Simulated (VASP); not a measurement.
# Be3Se2O (Cmmm) in VASP: relaxation of cell and atoms with PBE

Aim: the relaxation of cell and atoms of Be3Se2O with PBE.

Program: VASP 6.6.1. These are calculated values, not measurements. Logs are shortened: lines on timing, memory, paths and dates and some standing lists are left out, and cuts for length are marked.

## 1. The cell of the first run

Symmetry: Cmmm, No. 65, orthorhombic system. Conventional cell: a = 5.808 Å, b = 8.857 Å, c = 2.891 Å, α = 90.00°, β = 90.00°, γ = 90.00°. Be (site symmetry mmm) has 2 Se at 1.91 Å within 2.5 Å. Be (site symmetry 2/m) has 4 Se at 2.07 Å within 2.7 Å. Se (site symmetry m2m) has 5 Be at 1.91 to 2.07 Å and 1 O at 2.52 Å within 2.6 Å. O (site symmetry mmm) has 2 Se at 2.52 Å and 2 O at 2.89 Å and 10 Be at 2.90 to 3.02 Å within 3.3 Å.

The cell was generated, and may not be a known phase.

## 2. Relaxation of cell and atoms, PBE

INCAR

```
SYSTEM = Be3Se2O
PREC = Accurate
ENCUT = 600
EDIFF = 1E-7
ISMEAR = 0
SIGMA = 0.15
LREAL = .FALSE.
LASPH = .TRUE.
NELM = 120
ALGO = Normal
ISIF = 3
LWAVE = .FALSE.
LCHARG = .FALSE.
GGA = PE
IBRION = 2
NSW = 36
EDIFFG = -0.08
GGA_COMPAT = .FALSE.
NELMIN = 4
```

KPOINTS

```
regular mesh
0
G
  3 3 4
  0 0 0
```

POSCAR

```
Be3Se2O
1.0
    2.9039363600     -4.4282804200      0.0000000000
    2.9039363600      4.4282804200      0.0000000000
    0.0000000000      0.0000000000      2.8905690100
Be Se O
3 2 1
Direct
    0.0000000000      0.0000000000      0.0000000000
    0.5000000000      0.0000000000      0.5000000000
    0.0000000000      0.5000000000      0.5000000000
    0.2156325000      0.7843675000      0.0000000000
    0.7843675000      0.2156325000      0.0000000000
    0.5000000000      0.5000000000      0.0000000000
```

Potentials or basis: VASP PAW PBE potentials, release 64 (Be, Se, O).

Command:

```bash
$ cat potpaw_PBE.64/Be/POTCAR potpaw_PBE.64/Se/POTCAR potpaw_PBE.64/O/POTCAR > POTCAR
$ mpirun -np 1 vasp_std > vasp.out
```

OUTCAR:

```text
SYSTEM = Be3Se2O
   PREC = Accurate
   ENCUT = 600
   EDIFF = 1E-7
   ISMEAR = 0
   LREAL = .FALSE.
   LASPH = .TRUE.
   NELM = 120
   ISIF = 3
   GGA = PE
   IBRION = 2
   NSW = 36
   EDIFFG = -0.08
   NELMIN = 4

 ion  position               nearest neighbor table
   1  0.000  0.000  0.000-   4 1.91   5 1.91
   2  0.500  0.000  0.500-   4 2.07   5 2.07   4 2.07   5 2.07
   3  0.000  0.500  0.500-   4 2.07   5 2.07   4 2.07   5 2.07
   4  0.216  0.784  0.000-   1 1.91   2 2.07   3 2.07   2 2.07   3 2.07
   5  0.784  0.216  0.000-   1 1.91   2 2.07   3 2.07   2 2.07   3 2.07
   6  0.500  0.500  0.000-

  LATTYP: Found a base centered orthorhombic cell.
 ALAT       =     5.8078727200
 B/A-ratio  =     1.5249233699
 C/A-ratio  =     0.4976984086

  Lattice vectors:

 A1 = (   2.9039363600,  -4.4282804200,   0.0000000000)
 A2 = (   2.9039363600,   4.4282804200,   0.0000000000)
 A3 = (   0.0000000000,   0.0000000000,   2.8905690100)

Analysis of symmetry for initial positions (statically):
=====================================================================
 Subroutine PRICEL returns:
 Original cell was already a primitive cell.

 Routine SETGRP: Setting up the symmetry group for a
 base centered orthorhombic supercell.

 Subroutine GETGRP returns: Found  8 space group operations
 (whereof  8 operations were pure point group operations)
 out of a pool of  8 trial point group operations.

The static configuration has the point symmetry D_2h.

Analysis of symmetry for dynamics (positions and initial velocities):
=====================================================================
 Subroutine PRICEL returns:
 Original cell was already a primitive cell.

 Routine SETGRP: Setting up the symmetry group for a
 base centered orthorhombic supercell.

 Subroutine GETGRP returns: Found  8 space group operations
 (whereof  8 operations were pure point group operations)
 out of a pool of  8 trial point group operations.

The dynamic configuration has the point symmetry D_2h.

 Subroutine INISYM returns: Found  8 space group operations
 (whereof  8 operations are pure point group operations),
 and found     1 'primitive' translations

----------------------------------------------------------------------------------------

                                     Primitive cell

  volume of cell :      74.3422

  direct lattice vectors                    reciprocal lattice vectors
     2.903936360 -4.428280420  0.000000000     0.172180082 -0.112910645  0.000000000
[... 65 lines left out ...]
   total plane-waves  NPLWV =  42336
   dimension x,y,z NGX =    42 NGY =   42 NGZ =   24
   dimension x,y,z NGXF=    84 NGYF=   84 NGZF=   48
   ions per type =               3   2   1
   NGX,Y,Z   is equivalent  to a cutoff of  13.19, 13.19, 13.80 a.u.
   NGXF,Y,Z  is equivalent  to a cutoff of  26.37, 26.37, 27.61 a.u.
 SYSTEM =  Be3Se2O
   PREC   = accura    normal or accurate (medium, high low for compatibility)
   ISTART =      0    job   : 0-new  1-cont  2-samecut
   ICHARG =      2    charge: 1-file 2-atom 10-const
   ISPIN  =      1    spin polarized calculation?
   LNONCOLLINEAR =      F non collinear calculations
   LSORBIT =      F    spin-orbit coupling
   LASPH  =      T    aspherical Exc in radial PAW
   ENCUT  =  600.0 eV  44.10 Ry    6.64 a.u.  10.58 10.58  5.77*2*pi/ulx,y,z
   NELM   =    120;   NELMIN=  4; NELMDL= -5     # of ELM steps
   EDIFF  = 0.1E-06   stopping-criterion for ELM
   LREAL  =      F    real-space projection
   EDIFFG = -.8E-01   stopping-criterion for IOM
   NSW    =     36    number of steps for IOM
   IBRION =      2    ionic relax: 0-MD 1-quasi-New 2-CG
   NFREE  =      1    steps in history (QN), initial steepest desc. (CG)
   ISIF   =      3    stress and relaxation
   ISYM   =      2    0-nonsym 1-usesym 2-fastsym
   POTIM  = 0.5000    time-step for ionic-motion
   TEBEG  =    0.0;   TEEND  =   0.0 temperature during run
   PSTRESS=    0.0 pullay stress
   NELECT =      24.0000    total number of electrons
   NUPDOWN=      -1.0000    fix difference up-down
   EMIN   =  10.00;   EMAX   =-10.00  energy-range for DOS
   EFERMI =   0.00;   METHOD = LEGACY
   ISMEAR =     0;   SIGMA  =   0.15  broadening in eV -4-tet -1-fermi 0-gaus
   EFERMI_NEDOS =   21; number of points for ismear=-14 and -15
   IALGO  =     38    algorithm
   IMIX   =      4    mixing-type and parameters
     AMIX     =   0.40;   BMIX     =  1.00
     AMIX_MAG =   1.60;   BMIX_MAG =  1.00
  volume/ion in A,a.u.               =      12.39        83.61
  Fermi-wavevector in a.u.,A,eV,Ry     =   1.123053  2.122262 17.160306  1.261247
  Thomas-Fermi vector in A             =   2.259716
   LORBIT       =      0    0 simple, 1 ext, 2 COOP (PROOUT), +10 PAW based schemes
   GGA     = PE    functional components
   LHFCALC =     F    Hartree Fock is set to
   AEXX    =    0.0000 exact exchange contribution
   IVDW    =     0    specifies the selected vdW correction
   LEPSILON=     F    determine dielectric tensor
   LRPA    =     F    only Hartree local field effects (RPA)
 conjugate gradient relaxation of ions
 non-spin polarized calculation
 Gauss-broadening in eV      SIGMA  =   0.15
  energy-cutoff  :      600.00
  volume of cell :       74.34
 maximum number of plane-waves:      2524
 NGX is ok and might be reduce to    42

--------------------------------------- Ionic step        1  -------------------------------------------

 number of electron      24.0000002 magnetization

 Free energy of the ion-electron system (eV)
  ---------------------------------------------------
  ext. energy  EPLUGINS =         0.00000000
  ---------------------------------------------------
  free energy    TOTEN  =       -17.97714820 eV

  energy without entropy =      -17.94158829  energy(sigma->0) =      -17.95936825

 E-fermi :   5.6952     XC(G=0): -10.2185

 val. band max:        5.6803344771   @ k =   0.3333   0.0000   0.5000
 cond. band min:       5.7294234512   @ k =   0.3333   0.3333   0.5000
 fundamental gap:      0.0490889741
 Fermi energy:         5.6951634243
[... 565 lines left out ...]
      3      -8.1958      2.00000
      4      -3.2614      2.00000
      5      -2.7181      2.00000
      6      -2.2996      2.00000
[... 8 lines left out ...]
     15       7.9912      0.00000
     16       8.2990      0.00000

[... ionic steps 4 to 19 ...]

--------------------------------------- Ionic step       20  -------------------------------------------

 number of electron      24.0000000 magnetization

------------------------ aborting loop because EDIFF is reached ----------------------------------------
[... 75 lines left out ...]
--------------------------------------- Ionic step       22  -------------------------------------------

 number of electron      24.0000001 magnetization

 Free energy of the ion-electron system (eV)
  ---------------------------------------------------
  ext. energy  EPLUGINS =         0.00000000
  ---------------------------------------------------
  free energy    TOTEN  =       -20.70251066 eV

  energy without entropy =      -20.68132134  energy(sigma->0) =      -20.69191600

 E-fermi :   3.9217     XC(G=0):  -9.3187

 val. band max:        3.8833657667   @ k =  -0.3333   0.3333   0.5000
 cond. band min:       4.0703541350   @ k =   0.3333   0.3333   0.5000
 fundamental gap:      0.1869883684
 Fermi energy:         3.9216733173
[... 259 lines left out ...]
  FREE ENERGIE OF THE ION-ELECTRON SYSTEM (eV)
  ---------------------------------------------------
  free  energy   TOTEN  =       -20.7025106575 eV

  energy  without entropy=      -20.6813213429  energy(sigma->0) =      -20.69191600

 reached required accuracy - stopping structural energy minimisation
```

CONTCAR:

```text
Be3Se2O
   1.00000000000000
     3.2784985576764827   -4.3333339369172936    0.0000000000000000
     3.2784985576764827    4.3333339369172936    0.0000000000000000
     0.0000000000000000    0.0000000000000000    3.3260752906697260
  Be              Se              O
     3     2     1
Direct
     0.0000000000000000    0.0000000000000000    1.0000000000000000
     0.5000000000000000    0.0000000000000000    0.5000000000000000
     0.0000000000000000    0.5000000000000000    0.5000000000000000
     0.2529894252375087    0.7470105747624911    0.0000000000000000
     0.7470105747624911    0.2529894252375086    0.0000000000000000
     0.5000000000000000    0.5000000000000000    1.0000000000000000

  0.00000000E+00  0.00000000E+00  0.00000000E+00
  0.00000000E+00  0.00000000E+00  0.00000000E+00
  0.00000000E+00  0.00000000E+00  0.00000000E+00
  0.00000000E+00  0.00000000E+00  0.00000000E+00
  0.00000000E+00  0.00000000E+00  0.00000000E+00
  0.00000000E+00  0.00000000E+00  0.00000000E+00
```

Run time: 7.8 min. Hardware: 1 thread of Intel Xeon 8481C, shared host; peak memory 0.21 GiB.

Results:

| Property | Result |
| --- | --- |
| Free energy | -20.7025 eV |
| Relaxed volume | 15.75 Å³/atom |
| Relaxed cell | a = 5.434 Å, b = 5.434 Å, c = 3.326 Å, α = 90.00°, β = 90.00°, γ = 105.78° |
| Space group after relaxing (to 0.1 Å) | Cmmm (No. 65) |
| Energy gained by relaxing | 454.2 meV/atom |
| Ionic steps | 22 |
| Pressure after relaxing | -0.6 GPa |
| Largest force after relaxing | 0.041 eV/Å |
| Band gap on the k mesh | zero (bands 12 and 13 overlap by 0.44 eV) |

Forces in eV/Å, atoms in the order of the input:
```
Be   0.000  0.000  0.000
Be   0.000  0.000  0.000
Be   0.000  0.000  0.000
Se   0.000  0.041  0.000
Se   0.000 -0.041  0.000
O    0.000  0.000  0.000
```

Step by step:
```tsv
step	energy change (eV)	largest force (eV/Å)	pressure (GPa)	volume (Å³)
1	0.0000	1.4968	35.86	74.34
2	-2.3188	0.3840	-4.96	108.24
3	-2.4531	0.0882	-0.04	99.59
4	-2.4536	0.1121	-0.46	100.19
5	-2.4854	0.2318	-0.34	99.86
6	-2.4863	0.3016	-0.31	99.80
7	-2.4959	0.3010	-0.22	99.29
8	-2.5249	0.3298	0.04	97.76
9	-2.5907	0.4351	0.69	94.69
10	-2.4712	0.2276	5.10	88.54
11	-2.6054	0.4674	1.31	93.43
12	-2.6091	0.3375	2.36	91.52
13	-2.6131	0.4118	1.87	92.34
14	-2.6158	0.3986	1.89	92.26
15	-2.6229	0.3553	1.96	92.04
16	-2.6314	0.2515	2.17	91.58
17	-2.6188	0.0225	2.83	90.67
18	-2.6322	0.2072	2.28	91.40
19	-2.6415	0.1940	2.14	91.54
20	-2.6665	0.1554	1.70	91.97
21	-2.7031	0.0832	0.88	92.82
22	-2.7254	0.0414	-0.60	94.51
```

Final structure:
```
Be Se O
1.0
     3.27850   -4.33333    0.00000
     3.27850    4.33333    0.00000
     0.00000    0.00000    3.32608
Be Se O
3 2 1
Cartesian
  0.0000 0.0000 3.3261
  1.6392 -2.1667 1.6630
  1.6392 2.1667 1.6630
  3.2785 2.1408 0.0000
  3.2785 -2.1408 0.0000
  3.2785 0.0000 3.3261
```

Levels at points of the mesh, in eV from the Fermi level:
| k point | band 8 | band 9 | band 10 | band 11 | band 12 | band 13 | band 14 | band 15 | band 16 |
| --- | --- | --- | --- | --- | --- | --- | --- | --- | --- |
| (0.00, 0.00, 0.00) | -3.28 | -2.67 | -0.99 | -0.60 | -0.20 | 0.53 | 1.29 | 3.18 | 3.48 |
| (0.00, 0.00, 0.50) | -3.03 | -2.42 | -1.95 | -0.92 | -0.83 | 0.71 | 0.87 | 1.70 | 2.10 |

Caveat: the k points lie up to 0.47 Å⁻¹ apart in the final cell; the volume moved by over 15 % at a fixed basis, so the end points are rough; semilocal functionals underestimate gaps, and a narrow one can read as zero; the relaxation stopped at a loose force limit of 0.08 eV/Å, so its end isn't a converged minimum.

The gap in the log of VASP goes by the Fermi energy; the results here count the filled bands.